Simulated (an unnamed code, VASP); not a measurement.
**Two plane-wave programs on SiO2**

```xyz
24
Lattice="-4.9266 4.9266 4.9266 4.9266 -4.9266 4.9266 4.9266 4.9266 -4.9266" Properties=species:S:1:pos:R:3 pbc="T T T"
Si    1.5451    1.5451    1.5451
Si    1.5451   -1.5451    1.5451
Si    1.5451    1.5451   -1.5451
Si   -1.5451    1.5451    1.5451
Si    3.3816    3.3816   -3.3816
Si   -3.3816    3.3816    3.3816
Si    3.3816   -3.3816    3.3816
Si    3.3816    3.3816    3.3816
O     2.4633    2.4633    2.4633
O     2.4633   -2.4633    2.4633
O     2.4633    2.4633   -2.4633
O    -2.4633    2.4633    2.4633
O     1.8623    1.8623    0.0000
O     1.8623    0.0000    1.8623
O    -3.0644    4.9266    3.0644
O     4.9266   -3.0644    3.0644
O     0.0000    1.8623    1.8623
O     3.0644   -3.0644    4.9266
O    -3.0644    3.0644    4.9266
O     3.0644    4.9266   -3.0644
O     4.9266    3.0644    3.0644
O     3.0644    4.9266    3.0644
O     4.9266    3.0644   -3.0644
O     3.0644    3.0644    4.9266
```

Alike in both runs: functional LDA; k mesh 4 × 4 × 4; occupations gaussian, width 0.02 eV; no spin polarisation.

The unnamed code relaxed the structure, and its values are those at the end. VASP's run is a single point on that final structure, the one shown.

|  | VASP | unnamed code |
| --- | --- | --- |
| version | VASP 6.6.1 | unnamed code |
| potentials or method | VASP PAW LDA potentials, release 64 (Si, O) | scalar-relativistic, plane waves, PAW |
| plane-wave cutoff (eV) | 520 | 420 |
| valence electrons in the cell | 128 | 128 |

VASP gave:

| Quantity | Value |
| --- | --- |
| gap on the k mesh at the Fermi level (eV) | 5.52 |
| least direct gap on the mesh (eV) | 5.52 |
| pressure (GPa) | 0.4 |
| rms of the force components (eV/Å) | 0.026 |

Question: What did the unnamed code give for the same quantities?

Answer: gap on the k mesh at the Fermi level (eV): 5.53; least direct gap on the mesh (eV): 5.53; pressure (GPa): 0.0; rms of the force components (eV/Å): 0.001.

LDA's correlation is that of Perdew and Zunger in VASP and of Perdew and Wang (1992) in the unnamed code.

How long it took:

|  | unnamed code | VASP |
| --- | --- | --- |
| wall time | 33 s | not given |
| run on | 4 threads | 1 core |
| processor | virtual AMD Turin (Zen 5) | virtual AMD Turin |
| launch command | `dft run input.yaml --threads 4 --pin off --max-ram 10240MiB --backend cpu --events-out ev --progress --plain --runs-dir out` | `mpirun -np 1 vasp_std > vasp.out` |

Each run was timed once on a host shared with other jobs, which can slow it. The unnamed code's time covers its whole relaxation, of 5 steps. The unnamed code was a development build. These times show the scale of the cost.
